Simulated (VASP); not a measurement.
## Tl2Si3: single point with PBE

Crystal: Tl2Si3.

```xyz
5
Lattice="1.8966 1.0950 9.5256 -1.8966 1.0950 9.5256 0.0000 -2.1900 9.5256" Properties=species:S:1:pos:R:3 pbc="T T T"
Tl    0.0000    0.0000   11.5652
Tl    0.0000    0.0000   17.0117
Si    0.0000    0.0000    0.0000
Si    0.0000    0.0000    5.1927
Si    0.0000    0.0000   23.3843
```

```json
{
 "Program": "VASP 6.6.1",
 "Task": "single point",
 "Functional": "PBE",
 "Potentials or basis": "VASP PAW PBE potentials, release 64 (Tl_d, Si)",
 "Cutoff": "520 eV",
 "k mesh": "6 × 6 × 6",
 "Occupations": "gaussian, width 0.1 eV",
 "Spin": "no spin polarisation"
}
```

```
Pressure               : -0.1 GPa
Largest force          : 0.017 eV/Å
Band gap on the k mesh : zero (bands 19 and 20 overlap by 3.25 eV)
```

Forces on the atoms (eV/Å):
```
Tl   0.000  0.000 -0.017
Tl   0.000  0.000  0.017
Si   0.000  0.000  0.000
Si   0.000  0.000 -0.016
Si   0.000  0.000  0.016
```

Stress tensor (GPa, compression positive):
```
-0.04  0.00  0.00
 0.00 -0.04  0.00
 0.00  0.00 -0.21
```

Levels at points of the mesh, in eV from the Fermi level:
| k point | band 17 | band 18 | band 19 | band 20 | band 21 | band 22 |
| --- | --- | --- | --- | --- | --- | --- |
| (0.00, 0.00, 0.00) | -0.47 | 2.16 | 2.16 | 2.44 | 3.04 | 3.07 |
| (0.50, 0.00, 0.00) | -2.13 | -1.10 | -0.32 | -0.03 | 0.13 | 0.46 |
| (0.50, 0.50, 0.00) | -2.61 | -2.15 | -1.93 | 0.63 | 1.09 | 1.98 |
| (0.50, 0.50, 0.50) | -0.47 | -0.45 | 2.24 | 2.24 | 2.58 | 2.88 |

Wall time 15 min on 1 thread of Intel Xeon 8259CL (shared host), peak memory 0.93 GiB.

Caveat: spin-orbit coupling is left out, which moves the levels of the heavy elements.
